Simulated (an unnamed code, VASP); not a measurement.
KF: VASP beside the unnamed code

```
K F
1.0
     0.00000    2.71054    2.60889
     2.90027    0.00000    2.60889
     2.90027    2.71054    0.00000
K F
1 1
Direct
  0.00000 0.00000 0.00000
  0.50000 0.50000 0.50000
```

Change from the starting cell: normal strain along x +0.0700, normal strain along z -0.0375.

Alike in both runs: task single point; functional PBE; k mesh 8 × 8 × 8; occupations gaussian, width 0.05 eV; no spin polarisation.

|  | VASP | unnamed code |
| --- | --- | --- |
| version | VASP 6.6.1 | unnamed code |
| potentials or method | VASP PAW PBE potentials, release 64 (K_sv, F) | scalar-relativistic, plane waves, PAW |
| plane-wave cutoff (eV) | 520 | 520 |
| valence electrons in the cell | 16 | 16 |

The unnamed code gave:

- gap on the k mesh at the Fermi level (eV): 5.73
- least direct gap on the mesh (eV): 5.73
- pressure (GPa): -0.2
- traceless stress, the component that is largest in VASP (GPa): 1.99

Question: Estimate VASP's values.

Answer: gap on the k mesh at the Fermi level (eV): 5.71; least direct gap on the mesh (eV): 5.71; pressure (GPa): -0.2; traceless stress, the component that is largest in VASP (GPa): 2.07.

Time and hardware:

- unnamed code: 1.6 s of wall time on 1 thread of an Intel Xeon 6975P-C (Granite Rapids), started by `dft run input.yaml --threads 1 --pin off --max-ram 2048MiB --backend cpu --events-out ev --progress --plain --runs-dir out`.

Each run was timed once on a shared host, so it is rough. A run may also have computed things that aren't shown. The unnamed code was a development build.
